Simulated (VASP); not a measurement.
F, 1 atom in the cell. Symmetry: P6/mmm, No. 191, hexagonal system. The conventional cell has a = 1.975 Å, b = 1.975 Å, c = 1.558 Å, α = 90.00°, β = 90.00°, γ = 120.00°. F (site symmetry 6/mmm) has 8 F at 1.56 to 1.97 Å within 2.1 Å. 

| Item | Value |
| --- | --- |
| Program | VASP 6.6.1 |
| Task | single point |
| Functional | PBE |
| Potentials or basis | VASP PAW PBE potentials, release 64 (F) |
| Cutoff | 600 eV |
| k mesh | 22 × 22 × 20 |
| Occupations | fermi-dirac, width 0.08 eV |
| Spin | no spin polarisation |
| Dipole correction | no |
| Further INCAR settings | ALGO = Normal; EDIFF = 1e-06; NBANDS = 10 |

Potentials or basis: VASP PAW PBE potentials, release 64 (F).

The run is started by

```bash
$ cat potpaw_PBE.64/F/POTCAR > POTCAR
$ mpirun -np 1 vasp_std > vasp.out
```

Hardware: 1 thread of Intel Xeon 8481C, with other jobs on the host.

Task: How long does it take, and how much memory?

Result: Run time: 23 s on 1 thread of Intel Xeon 8481C, with other jobs on the host, peak memory 0.14 GiB. Counts: scf iterations 12, k points 572.
